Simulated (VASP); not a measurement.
# SrO (P6/mmm) in VASP: single point with PBE

Aim: the single point of SrO with PBE.

All numbers are computed with VASP 6.6.1; they aren't measurements. Logs are shortened: lines on timing, memory, paths and dates and some standing lists are left out, and cuts for length are marked.

### 1 The cell of the first run

The structure is hexagonal, space group P6/mmm (No. 191). The conventional cell has a = 3.943 Å, b = 3.943 Å, c = 7.213 Å, α = 90.00°, β = 90.00°, γ = 120.00°. Within 3.5 Å of Sr (site symmetry 6mm) lie 6 O at 2.67 Å and 1 Sr at 2.81 Å. Within 3.0 Å of O (site symmetry -6m2) lie 3 O at 2.28 Å and 6 Sr at 2.67 Å.

The cell was generated, and may not be a known phase.

### 2 Single point, PBE

INCAR reads:

```
SYSTEM = SrO
  ALGO = Normal
  EDIFF = 1E-6
  ENCUT = 1340
  GGA = PE
  GGA_COMPAT = .False.
  ISIF = 2
  ISMEAR = 0
  LASPH = .True.
  LCHARG = .False.
  LREAL = .False.
  LWAVE = .False.
  NBANDS = 24
  NELM = 120
  PREC = Accurate
  SIGMA = 0.1
```

KPOINTS reads:

```
k-points
0
Gamma
  12 12 8
  0 0 0
```

POSCAR reads:

```
SrO
1.0
    3.9426612778      0.0000000000      0.0000000000
   -1.9713306389      3.4144448251      0.0000000000
    0.0000000000      0.0000000000      7.2129608148
Sr O
2 2
Direct
    0.0000000000      0.0000000000      0.8054037918
    0.0000000000      0.0000000000      0.1945962082
    0.3333333333      0.6666666667      0.0000000000
    0.6666666667      0.3333333333      0.0000000000
```

Potentials or basis: VASP PAW PBE potentials, release 64 (Sr_sv, O_h).

Launch:

```sh
$ cat potpaw_PBE.64/Sr_sv/POTCAR potpaw_PBE.64/O_h/POTCAR > POTCAR
$ mpirun -np 1 vasp_std > vasp.out
```

OUTCAR:

```text
SYSTEM = SrO
   EDIFF = 1E-6
   ENCUT = 1340
   GGA = PE
   ISIF = 2
   ISMEAR = 0
   LASPH = .True.
   LREAL = .False.
   NELM = 120
   PREC = Accurate

 ion  position               nearest neighbor table
   1  0.000  0.000  0.805-   3 2.67   4 2.67   4 2.67   3 2.67   4 2.67   3 2.67   2 2.81   2 4.41
                             2 4.84   2 4.84   2 4.84   2 4.84   2 4.84   2 4.84
   2  0.000  0.000  0.195-   3 2.67   4 2.67   4 2.67   3 2.67   4 2.67   3 2.67   1 2.81   1 4.41
                             1 4.84   1 4.84   1 4.84   1 4.84   1 4.84   1 4.84
   3  0.333  0.667  0.000-   1 2.67   2 2.67   1 2.67   2 2.67   1 2.67   2 2.67
   4  0.667  0.333  0.000-   1 2.67   2 2.67   1 2.67   2 2.67   1 2.67   2 2.67

  LATTYP: Found a hexagonal cell.
 ALAT       =     3.9426612778
 C/A-ratio  =     1.8294650001

  Lattice vectors:

 A1 = (   3.9426612778,   0.0000000000,   0.0000000000)
 A2 = (  -1.9713306389,   3.4144448251,   0.0000000000)
 A3 = (   0.0000000000,   0.0000000000,   7.2129608148)

Analysis of symmetry for initial positions (statically):
=====================================================================
 Subroutine PRICEL returns:
 Original cell was already a primitive cell.

 Routine SETGRP: Setting up the symmetry group for a
 hexagonal supercell.

 Subroutine GETGRP returns: Found 24 space group operations
 (whereof 24 operations were pure point group operations)
 out of a pool of 24 trial point group operations.

The static configuration has the point symmetry D_6h.

Analysis of symmetry for dynamics (positions and initial velocities):
=====================================================================
 Subroutine PRICEL returns:
 Original cell was already a primitive cell.

 Routine SETGRP: Setting up the symmetry group for a
 hexagonal supercell.

 Subroutine GETGRP returns: Found 24 space group operations
 (whereof 24 operations were pure point group operations)
 out of a pool of 24 trial point group operations.

The dynamic configuration has the point symmetry D_6h.

 Subroutine INISYM returns: Found 24 space group operations
 (whereof 24 operations are pure point group operations),
 and found     1 'primitive' translations

----------------------------------------------------------------------------------------

                                     Primitive cell

  volume of cell :      97.1009

  direct lattice vectors                    reciprocal lattice vectors
     3.942661278  0.000000000  0.000000000     0.253635788  0.146436690  0.000000000
    -1.971330639  3.414444825  0.000000000     0.000000000  0.292873381  0.000000000
     0.000000000  0.000000000  7.212960815     0.000000000  0.000000000  0.138639322

  length of vectors
     3.942661278  3.942661278  7.212960815     0.292873381  0.292873381  0.138639322

  position of ions in fractional coordinates (direct lattice)
     0.000000000  0.000000000  0.805403792
     0.000000000  0.000000000  0.194596208
     0.333333333  0.666666667  0.000000000
     0.666666667  0.333333333  0.000000000

  ion indices of the primitive-cell ions
   primitive index   ion index
                 1           1
                 2           2
                 3           3
                 4           4

----------------------------------------------------------------------------------------

 KPOINTS: k-points

Automatic generation of k-mesh.
 Grid dimensions read from file:
 generate k-points for:   12   12    8

 Generating k-lattice:

  Cartesian coordinates                     Fractional coordinates (reciprocal lattice)
     0.021136316  0.012203058  0.000000000     0.083333333  0.000000000  0.000000000
     0.000000000  0.024406115  0.000000000     0.000000000  0.083333333  0.000000000
     0.000000000  0.000000000  0.017329915     0.000000000  0.000000000  0.125000000

  Length of vectors
     0.024406115  0.024406115  0.017329915

  Shift w.r.t. Gamma in fractional coordinates (k-lattice)
     0.000000000  0.000000000  0.000000000

 Subroutine IBZKPT returns following result:
 ===========================================

 Found     95 irreducible k-points:

 Following reciprocal coordinates:
            Coordinates               Weight
  0.000000  0.000000  0.000000      1.000000
  0.083333  0.000000  0.000000      6.000000
  0.166667  0.000000  0.000000      6.000000
  0.250000  0.000000  0.000000      6.000000
  0.333333  0.000000  0.000000      6.000000
  0.416667  0.000000  0.000000      6.000000
[... 16 lines left out ...]
  0.250000  0.000000  0.125000     12.000000
  0.333333  0.000000  0.125000     12.000000
 [... further k-points ...]
   k-points           NKPTS =     95   k-points in BZ     NKDIM =     95   number of bands    NBANDS=     24
   number of dos      NEDOS =    301   number of ions     NIONS =      4
   total plane-waves  NPLWV = 207360
   dimension x,y,z NGX =    48 NGY =   48 NGZ =   90
   dimension x,y,z NGXF=    96 NGYF=   96 NGZF=  180
   ions per type =               2   2
   NGX,Y,Z   is equivalent  to a cutoff of  20.24, 20.24, 20.74 a.u.
   NGXF,Y,Z  is equivalent  to a cutoff of  40.48, 40.48, 41.49 a.u.
 SYSTEM =  SrO
   PREC   = accura    normal or accurate (medium, high low for compatibility)
   ISTART =      0    job   : 0-new  1-cont  2-samecut
   ICHARG =      2    charge: 1-file 2-atom 10-const
   ISPIN  =      1    spin polarized calculation?
   LNONCOLLINEAR =      F non collinear calculations
   LSORBIT =      F    spin-orbit coupling
   LASPH  =      T    aspherical Exc in radial PAW
   ENCUT  = 1340.0 eV  98.49 Ry    9.92 a.u.  11.77 11.77 21.53*2*pi/ulx,y,z
   NELM   =    120;   NELMIN=  2; NELMDL= -5     # of ELM steps
   EDIFF  = 0.1E-05   stopping-criterion for ELM
   LREAL  =      F    real-space projection
   EDIFFG = 0.1E-04   stopping-criterion for IOM
   NSW    =      0    number of steps for IOM
   IBRION =     -1    ionic relax: 0-MD 1-quasi-New 2-CG
   NFREE  =      0    steps in history (QN), initial steepest desc. (CG)
   ISIF   =      2    stress and relaxation
   ISYM   =      2    0-nonsym 1-usesym 2-fastsym
   POTIM  = 0.5000    time-step for ionic-motion
   TEBEG  =    0.0;   TEEND  =   0.0 temperature during run
   PSTRESS=    0.0 pullay stress
   NELECT =      32.0000    total number of electrons
   NUPDOWN=      -1.0000    fix difference up-down
   EMIN   =  10.00;   EMAX   =-10.00  energy-range for DOS
   EFERMI =   0.00;   METHOD = LEGACY
   ISMEAR =     0;   SIGMA  =   0.10  broadening in eV -4-tet -1-fermi 0-gaus
   EFERMI_NEDOS =   21; number of points for ismear=-14 and -15
   IALGO  =     38    algorithm
   IMIX   =      4    mixing-type and parameters
     AMIX     =   0.40;   BMIX     =  1.00
     AMIX_MAG =   1.60;   BMIX_MAG =  1.00
  volume/ion in A,a.u.               =      24.28       163.82
  Fermi-wavevector in a.u.,A,eV,Ry     =   1.130795  2.136892 17.397725  1.278697
  Thomas-Fermi vector in A             =   2.267492
   LORBIT       =      0    0 simple, 1 ext, 2 COOP (PROOUT), +10 PAW based schemes
   GGA     = PE    functional components
   LHFCALC =     F    Hartree Fock is set to
   AEXX    =    0.0000 exact exchange contribution
   IVDW    =     0    specifies the selected vdW correction
   LEPSILON=     F    determine dielectric tensor
   LRPA    =     F    only Hartree local field effects (RPA)
 non-spin polarized calculation
 Gauss-broadening in eV      SIGMA  =   0.10
  energy-cutoff  :     1340.00
  volume of cell :       97.10
 maximum number of plane-waves:     10849
 NGX is ok and might be reduce to    48

 number of electron      32.0000000 magnetization

 Free energy of the ion-electron system (eV)
  ---------------------------------------------------
  ext. energy  EPLUGINS =         0.00000000
  ---------------------------------------------------
  free energy    TOTEN  =       -18.35816944 eV

  energy without entropy =      -18.34232454  energy(sigma->0) =      -18.35024699

 E-fermi :   2.2773     XC(G=0):  -8.4462

 val. band max:        2.2723730796   @ k =   0.4167   0.0000   0.5000
 cond. band min:       2.2877013655   @ k =   0.3333   0.0833   0.2500
 fundamental gap:      0.0153282859
 Fermi energy:         2.2773298819

 k-point     1 :       0.0000    0.0000    0.0000
  band No.  band energies     occupation
      1     -33.1344      2.00000
      2     -32.8722      2.00000
      3     -16.9221      2.00000
      4     -14.9151      2.00000
      5     -14.9151      2.00000
      6     -14.6723      2.00000
[... 16 lines left out ...]
     23       7.7096      0.00000
     24       7.8365      0.00000

 k-point     2 :       0.0833    0.0000    0.0000
  band No.  band energies     occupation
      1     -33.1320      2.00000
      2     -32.8703      2.00000
      3     -16.9010      2.00000
      4     -15.0862      2.00000
      5     -14.9222      2.00000
      6     -14.6965      2.00000
[... 16 lines left out ...]
     23       7.5212      0.00000
     24       7.8699      0.00000

 k-point     3 :       0.1667    0.0000    0.0000
  band No.  band energies     occupation
      1     -33.1255      2.00000
      2     -32.8654      2.00000
      3     -16.8392      2.00000
      4     -15.3366      2.00000
      5     -14.9418      2.00000
      6     -14.7619      2.00000
[... 16 lines left out ...]
     23       7.3247      0.00000
     24       7.8271      0.00000

 k-point     4 :       0.2500    0.0000    0.0000
  band No.  band energies     occupation
      1     -33.1165      2.00000
      2     -32.8585      2.00000
      3     -16.7410      2.00000
      4     -15.5772      2.00000
      5     -14.9682      2.00000
      6     -14.8493      2.00000
[... 16 lines left out ...]
     23       7.7248      0.00000
     24       7.9652      0.00000

 k-point     5 :       0.3333    0.0000    0.0000
  band No.  band energies     occupation
      1     -33.1075      2.00000
      2     -32.8517      2.00000
      3     -16.6137      2.00000
      4     -15.7973      2.00000
      5     -14.9944      2.00000
      6     -14.9346      2.00000
[... 16 lines left out ...]
     23       8.3458      0.00000
     24       8.3940      0.00000

 k-point     6 :       0.4167    0.0000    0.0000
  band No.  band energies     occupation
      1     -33.1009      2.00000
      2     -32.8467      2.00000
      3     -16.4729      2.00000
      4     -15.9886      2.00000
      5     -15.0134      2.00000
      6     -14.9958      2.00000
[... 16 lines left out ...]
     23       8.8105      0.00000
     24       8.8454      0.00000
[... 379 lines left out ...]
 k-point    21 :       0.0833    0.0000    0.1250
  band No.  band energies     occupation
      1     -33.1317      2.00000
      2     -32.8706      2.00000
      3     -16.8985      2.00000
      4     -15.0846      2.00000
      5     -14.9218      2.00000
      6     -14.6970      2.00000
[... 16 lines left out ...]
     23       7.5715      0.00000
     24       7.9098      0.00000

 k-point    22 :       0.1667    0.0000    0.1250
  band No.  band energies     occupation
      1     -33.1252      2.00000
      2     -32.8656      2.00000
      3     -16.8369      2.00000
      4     -15.3344      2.00000
      5     -14.9413      2.00000
      6     -14.7625      2.00000
[... 16 lines left out ...]
     23       7.4089      0.00000
     24       7.8659      0.00000

 k-point    23 :       0.2500    0.0000    0.1250
  band No.  band energies     occupation
      1     -33.1163      2.00000
      2     -32.8588      2.00000
      3     -16.7389      2.00000
      4     -15.5745      2.00000
      5     -14.9678      2.00000
      6     -14.8500      2.00000
[... 16 lines left out ...]
     23       7.7215      0.00000
     24       7.9786      0.00000

 k-point    24 :       0.3333    0.0000    0.1250
  band No.  band energies     occupation
      1     -33.1073      2.00000
      2     -32.8519      2.00000
      3     -16.6120      2.00000
      4     -15.7942      2.00000
      5     -14.9939      2.00000
      6     -14.9354      2.00000
[... 16 lines left out ...]
     23       8.2918      0.00000
     24       8.3576      0.00000

 [... further k-points ...]

------------------------ aborting loop because EDIFF is reached ----------------------------------------

  FORCE on cell =-STRESS in cart. coord.  units (eV):
  Direction    XX          YY          ZZ          XY          YZ          ZX
  --------------------------------------------------------------------------------------
  -------------------------------------------------------------------------------------
  Total        0.1143489      0.1143489      0.1846705      0.0000000     -0.0000000      0.0000000
  in kB        1.8867714      1.8867714      3.0470880      0.0000000     -0.0000000      0.0000000
  external PRESSURE =       2.2735436 kB  Pullay stress =       0.0000000 kB

 VOLUME and BASIS-vectors are now :
 -----------------------------------------------------------------------------
  energy-cutoff  :     1340.00
  volume of cell :       97.10
      direct lattice vectors                 reciprocal lattice vectors
     3.942661278  0.000000000  0.000000000     0.253635788  0.146436690  0.000000000
    -1.971330639  3.414444825  0.000000000     0.000000000  0.292873381  0.000000000
     0.000000000  0.000000000  7.212960815     0.000000000  0.000000000  0.138639322

 POSITION                                       TOTAL-FORCE (eV/Angst)
 -----------------------------------------------------------------------------------
      0.00000      0.00000      5.80935         0.000000     -0.000000     -0.094108
      0.00000      0.00000      1.40361         0.000000      0.000000      0.094108
     -0.00000      2.27630      0.00000        -0.000000      0.000000     -0.000000
      1.97133      1.13815      0.00000         0.000000     -0.000000      0.000000
 -----------------------------------------------------------------------------------
    total drift:                               -0.000000      0.000000      0.000000

  FREE ENERGIE OF THE ION-ELECTRON SYSTEM (eV)
  ---------------------------------------------------
  free  energy   TOTEN  =       -18.3581694444 eV

  energy  without entropy=      -18.3423245365  energy(sigma->0) =      -18.35024699
```

It took 12 min on 1 thread of Intel Xeon 6975P-C (Granite Rapids), shared host; peak memory 1 GiB.

What came out:

```yaml
Free_energy: -18.3582 eV
Pressure: 0.2 GPa
Largest_force: 0.094 eV/Å
Band_gap_on_the_k_mesh: zero (bands 16 and 17 overlap by 1.76 eV)
```

Forces on the atoms (eV/Å):
```
Sr   0.000  0.000 -0.094
Sr   0.000  0.000  0.094
O    0.000  0.000  0.000
O    0.000  0.000  0.000
```
